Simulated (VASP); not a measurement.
# SnO2 (C222_1) in VASP: a series of runs

Runs on SnO2. Level: PBE+D3(BJ). Tasks: single point.

Program: VASP 6.6.1. These are calculated values, not measurements. Logs are shortened: lines on timing, memory, paths and dates and some standing lists are left out, and cuts for length are marked.

### 1 The cell of the first run

Symmetry: C222_1, No. 20, orthorhombic system. The conventional cell has a = 3.238 Å, b = 5.608 Å, c = 10.422 Å, α = 90.00°, β = 90.00°, γ = 90.00°. Within 2.8 Å of Sn (site symmetry 2) lie 6 O at 2.13 to 2.14 Å. O (site symmetry 1) has 3 Sn at 2.13 to 2.14 Å and 3 O at 2.77 Å within 2.8 Å.

### 2 Single point, PBE+D3(BJ) (atoms displaced along a vibrational mode, the cell strained)

The input, INCAR:

```
SYSTEM = SnO2
ALGO = Normal
EDIFF = 1E-6
ENCUT = 520
GGA = PE
ISIF = 2
ISMEAR = 0
IVDW = 12
LASPH = .TRUE.
LCHARG = .FALSE.
LREAL = .FALSE.
LWAVE = .FALSE.
NBANDS = 35
NELM = 100
PREC = Accurate
SIGMA = 0.05
```

The input, KPOINTS:

```
k-points
0
G
  12 12 4
  0 0 0
```

The input, POSCAR:

```
SnO2
1.0
    3.2379445286      0.0000000000      0.0000000000
   -1.6189722643      2.8041422179      0.0000000000
    0.0000000000      0.0000000000     10.4224714788
Sn O
2 4
Direct
   -0.1299952337      0.0000000000      0.5000000000
    0.1299952337      0.0000000000      0.0000000000
    0.5350373549      0.3333333333      0.4018520904
    0.7982959785      0.3333333333      0.0981479096
    0.2017040215      0.6666666667      0.5981479096
    0.4649626451      0.6666666667      0.9018520904
```

Potentials or basis: VASP PAW PBE potentials, release 64 (Sn_d, O).

Command:

```bash
$ cat potpaw_PBE.64/Sn_d/POTCAR potpaw_PBE.64/O/POTCAR > POTCAR
$ mpirun -np 1 vasp_std > vasp.out
```

OUTCAR:

```text
SYSTEM = SnO2
   EDIFF = 1E-6
   ENCUT = 520
   GGA = PE
   ISIF = 2
   ISMEAR = 0
   IVDW = 12
   LASPH = .TRUE.
   LREAL = .FALSE.
   NELM = 100
   PREC = Accurate
 IVDW          = 12

 ion  position               nearest neighbor table
   1  0.870  0.000  0.500-   5 2.13   3 2.13   3 2.13   5 2.13   3 2.14   5 2.14
   2  0.130  0.000  0.000-   4 2.13   6 2.13   6 2.13   4 2.13   6 2.14   4 2.14
   3  0.535  0.333  0.402-   1 2.13   1 2.13   1 2.14
   4  0.798  0.333  0.098-   2 2.13   2 2.13   2 2.14
   5  0.202  0.667  0.598-   1 2.13   1 2.13   1 2.14
   6  0.465  0.667  0.902-   2 2.13   2 2.13   2 2.14

  LATTYP: Found a hexagonal cell.
 ALAT       =     3.2379445286
 C/A-ratio  =     3.2188542412

  Lattice vectors:

 A1 = (   3.2379445286,   0.0000000000,   0.0000000000)
 A2 = (  -1.6189722643,   2.8041422179,   0.0000000000)
 A3 = (   0.0000000000,   0.0000000000,  10.4224714788)

Analysis of symmetry for initial positions (statically):
=====================================================================
 Subroutine PRICEL returns:
 Original cell was already a primitive cell.

 Routine SETGRP: Setting up the symmetry group for a
 hexagonal supercell.

 Subroutine GETGRP returns: Found  4 space group operations
 (whereof  2 operations were pure point group operations)
 out of a pool of 24 trial point group operations.

The static configuration has the point symmetry C_2 .
 The point group associated with its full space group is D_2 .

Analysis of symmetry for dynamics (positions and initial velocities):
=====================================================================
 Subroutine PRICEL returns:
 Original cell was already a primitive cell.

 Routine SETGRP: Setting up the symmetry group for a
 hexagonal supercell.

 Subroutine GETGRP returns: Found  4 space group operations
 (whereof  2 operations were pure point group operations)
 out of a pool of 24 trial point group operations.

The dynamic configuration has the point symmetry C_2 .
 The point group associated with its full space group is D_2 .

 Subroutine INISYM returns: Found  4 space group operations
 (whereof  2 operations are pure point group operations),
 and found     1 'primitive' translations

----------------------------------------------------------------------------------------

                                     Primitive cell

  volume of cell :      94.6325

  direct lattice vectors                    reciprocal lattice vectors
     3.237944529  0.000000000  0.000000000     0.308837904  0.178307647  0.000000000
    -1.618972264  2.804142218  0.000000000     0.000000000  0.356615293  0.000000000
     0.000000000  0.000000000 10.422471479     0.000000000  0.000000000  0.095946533

  length of vectors
     3.237944529  3.237944529 10.422471479     0.356615293  0.356615293  0.095946533

  position of ions in fractional coordinates (direct lattice)
     0.870004766  0.000000000  0.500000000
     0.129995234  0.000000000  0.000000000
     0.535037355  0.333333333  0.401852090
     0.798295979  0.333333333  0.098147910
     0.201704021  0.666666667  0.598147910
     0.464962645  0.666666667  0.901852090

  ion indices of the primitive-cell ions
   primitive index   ion index
                 1           1
                 2           2
                 3           3
                 4           4
                 5           5
                 6           6

----------------------------------------------------------------------------------------

 KPOINTS: k-points

Automatic generation of k-mesh.
 Grid dimensions read from file:
 generate k-points for:   12   12    4

 Generating k-lattice:

  Cartesian coordinates                     Fractional coordinates (reciprocal lattice)
     0.025736492  0.014858971  0.000000000     0.083333333  0.000000000  0.000000000
     0.000000000  0.029717941  0.000000000     0.000000000  0.083333333  0.000000000
     0.000000000  0.000000000  0.023986633     0.000000000  0.000000000  0.250000000

  Length of vectors
     0.029717941  0.029717941  0.023986633

  Shift w.r.t. Gamma in fractional coordinates (k-lattice)
     0.000000000  0.000000000  0.000000000

 Subroutine IBZKPT returns following result:
 ===========================================

 Found    129 irreducible k-points:

 Following reciprocal coordinates:
            Coordinates               Weight
  0.000000  0.000000  0.000000      1.000000
  0.083333 -0.000000  0.000000      4.000000
  0.000000  0.083333  0.000000      2.000000
  0.166667 -0.000000  0.000000      4.000000
  0.000000  0.166667  0.000000      2.000000
  0.250000 -0.000000  0.000000      4.000000
[... 16 lines left out ...]
 -0.083333  0.416667  0.000000      4.000000
 -0.416667  0.333333  0.000000      4.000000
 [... further k-points ...]
   k-points           NKPTS =    129   k-points in BZ     NKDIM =    129   number of bands    NBANDS=     35
   number of dos      NEDOS =    301   number of ions     NIONS =      6
   total plane-waves  NPLWV =  46080
   dimension x,y,z NGX =    24 NGY =   24 NGZ =   80
   dimension x,y,z NGXF=    48 NGYF=   48 NGZF=  160
   ions per type =               2   4
   NGX,Y,Z   is equivalent  to a cutoff of  12.32, 12.32, 12.76 a.u.
   NGXF,Y,Z  is equivalent  to a cutoff of  24.64, 24.64, 25.52 a.u.
 SYSTEM =  SnO2
   PREC   = accura    normal or accurate (medium, high low for compatibility)
   ISTART =      0    job   : 0-new  1-cont  2-samecut
   ICHARG =      2    charge: 1-file 2-atom 10-const
   ISPIN  =      1    spin polarized calculation?
   LNONCOLLINEAR =      F non collinear calculations
   LSORBIT =      F    spin-orbit coupling
   LASPH  =      T    aspherical Exc in radial PAW
   ENCUT  =  520.0 eV  38.22 Ry    6.18 a.u.   6.02  6.02 19.38*2*pi/ulx,y,z
   NELM   =    100;   NELMIN=  2; NELMDL= -5     # of ELM steps
   EDIFF  = 0.1E-05   stopping-criterion for ELM
   LREAL  =      F    real-space projection
   EDIFFG = 0.1E-04   stopping-criterion for IOM
   NSW    =      0    number of steps for IOM
   IBRION =     -1    ionic relax: 0-MD 1-quasi-New 2-CG
   NFREE  =      0    steps in history (QN), initial steepest desc. (CG)
   ISIF   =      2    stress and relaxation
   ISYM   =      2    0-nonsym 1-usesym 2-fastsym
   POTIM  = 0.5000    time-step for ionic-motion
   TEBEG  =    0.0;   TEEND  =   0.0 temperature during run
   PSTRESS=    0.0 pullay stress
   NELECT =      52.0000    total number of electrons
   NUPDOWN=      -1.0000    fix difference up-down
   EMIN   =  10.00;   EMAX   =-10.00  energy-range for DOS
   EFERMI =   0.00;   METHOD = LEGACY
   ISMEAR =     0;   SIGMA  =   0.05  broadening in eV -4-tet -1-fermi 0-gaus
   EFERMI_NEDOS =   21; number of points for ismear=-14 and -15
   IALGO  =     38    algorithm
   IMIX   =      4    mixing-type and parameters
     AMIX     =   0.40;   BMIX     =  1.00
     AMIX_MAG =   1.60;   BMIX_MAG =  1.00
  volume/ion in A,a.u.               =      15.77       106.44
  Fermi-wavevector in a.u.,A,eV,Ry     =   1.340898  2.533931 24.463393  1.798009
  Thomas-Fermi vector in A             =   2.469175
   LORBIT       =      0    0 simple, 1 ext, 2 COOP (PROOUT), +10 PAW based schemes
   GGA     = PE    functional components
   LHFCALC =     F    Hartree Fock is set to
   AEXX    =    0.0000 exact exchange contribution
   IVDW    =    12    specifies the selected vdW correction
   LEPSILON=     F    determine dielectric tensor
   LRPA    =     F    only Hartree local field effects (RPA)
 non-spin polarized calculation
 Gauss-broadening in eV      SIGMA  =   0.05
  energy-cutoff  :      520.00
  volume of cell :       94.63
 maximum number of plane-waves:      2586
   NGX = 13   NGY = 13   NGZ = 39

 number of electron      51.9999985 magnetization

 Free energy of the ion-electron system (eV)
  ---------------------------------------------------
  ext. energy  EPLUGINS =         0.00000000
  ---------------------------------------------------
  free energy    TOTEN  =       -36.34897796 eV

  energy without entropy =      -36.34897796  energy(sigma->0) =      -36.34897796

 E-fermi :   2.6927     XC(G=0):  -9.4188

 val. band max:        2.4194396874   @ k =  -0.1667   0.4167   0.0000
 cond. band min:       4.3970043657   @ k =   0.0000   0.0000   0.0000
 fundamental gap:      1.9775646783
 Fermi energy:         2.6927040621

 k-point     1 :       0.0000    0.0000    0.0000
  band No.  band energies     occupation
      1     -17.6196      2.00000
      2     -17.6191      2.00000
      3     -17.4222      2.00000
      4     -17.4221      2.00000
      5     -17.4219      2.00000
      6     -17.4219      2.00000
[... 27 lines left out ...]
     34      13.4475      0.00000
     35      13.4555      0.00000

 k-point     2 :       0.0833   -0.0000    0.0000
  band No.  band energies     occupation
      1     -17.5964      2.00000
      2     -17.5959      2.00000
      3     -17.4729      2.00000
      4     -17.4725      2.00000
      5     -17.4081      2.00000
      6     -17.4081      2.00000
[... 27 lines left out ...]
     34      13.5727      0.00000
     35      13.6043      0.00000

 k-point     3 :       0.0000    0.0833    0.0000
  band No.  band energies     occupation
      1     -17.5964      2.00000
      2     -17.5959      2.00000
      3     -17.4732      2.00000
      4     -17.4726      2.00000
      5     -17.4079      2.00000
      6     -17.4079      2.00000
[... 27 lines left out ...]
     34      13.5821      0.00000
     35      13.6035      0.00000
[... 723 lines left out ...]
 k-point    23 :      -0.0833    0.4167    0.0000
  band No.  band energies     occupation
      1     -18.0547      2.00000
      2     -18.0514      2.00000
      3     -17.4066      2.00000
      4     -17.4062      2.00000
      5     -17.3623      2.00000
      6     -17.3620      2.00000
[... 27 lines left out ...]
     34      14.1586      0.00000
     35      14.1783      0.00000

 k-point    24 :      -0.4167    0.3333    0.0000
  band No.  band energies     occupation
      1     -18.0542      2.00000
      2     -18.0514      2.00000
      3     -17.4068      2.00000
      4     -17.4064      2.00000
      5     -17.3625      2.00000
      6     -17.3623      2.00000
[... 27 lines left out ...]
     34      14.1480      0.00000
     35      14.1710      0.00000

 [... further k-points ...]

------------------------ aborting loop because EDIFF is reached ----------------------------------------

 Edisp (eV)   -0.96187

 E8    (eV) :    -0.3764

  FORCE on cell =-STRESS in cart. coord.  units (eV):
  Direction    XX          YY          ZZ          XY          YZ          ZX
  --------------------------------------------------------------------------------------
  -------------------------------------------------------------------------------------
  Total      -1.71319    -1.82487    -1.39134     0.00000     0.00000     0.00000
  in kB     -29.00516   -30.89608   -23.55620     0.00000     0.00000     0.00000
  external pressure =      -27.82 kB  Pullay stress =        0.00 kB

 VOLUME and BASIS-vectors are now :
 -----------------------------------------------------------------------------
  energy-cutoff  :      520.00
  volume of cell :       94.63
      direct lattice vectors                 reciprocal lattice vectors
     3.237944529  0.000000000  0.000000000     0.308837904  0.178307647  0.000000000
    -1.618972264  2.804142218  0.000000000     0.000000000  0.356615293  0.000000000
     0.000000000  0.000000000 10.422471479     0.000000000  0.000000000  0.095946533

 POSITION                                       TOTAL-FORCE (eV/Angst)
 -----------------------------------------------------------------------------------
      2.81703      0.00000      5.21124        -0.072585      0.000000      0.000000
      0.42092      0.00000      0.00000         0.072585      0.000000      0.000000
      1.19276      0.93471      4.18829         0.007432     -0.004344      0.181549
      2.04518      0.93471      1.02294        -0.007432     -0.004344     -0.181549
     -0.42621      1.86943      6.23418         0.007432      0.004344     -0.181549
      0.42621      1.86943      9.39953        -0.007432      0.004344      0.181549
 -----------------------------------------------------------------------------------
    total drift:                                0.000000      0.000000      0.000000

  FREE ENERGIE OF THE ION-ELECTRON SYSTEM (eV)
  ---------------------------------------------------
  free  energy   TOTEN  =       -37.3108492833 eV

  energy  without entropy=      -37.3108492833  energy(sigma->0) =      -37.31084928
```

It took 5.5 min on 1 thread of Intel Xeon 6975P-C, shared host; peak memory 0.45 GiB.

Results:

* Free energy: -37.3108 eV
* Pressure: -2.8 GPa
* Largest force: 0.182 eV/Å
* Band gap on the k mesh: 1.98 eV (least direct gap 2.29 eV)
* Dispersion energy per atom: -0.160 eV

Forces on the atoms (eV/Å):
```
Sn  -0.073  0.000  0.000
Sn   0.073  0.000  0.000
O    0.007 -0.004  0.182
O   -0.007 -0.004 -0.182
O    0.007  0.004 -0.182
O   -0.007  0.004  0.182
```

Caveat: the cell differs from its parent crystal (atoms displaced along a vibrational mode, the cell strained); spin-orbit coupling is left out, which moves the levels of the heavy elements. A k mesh can miss the band edges.

(Continued in part 2 of 2.)
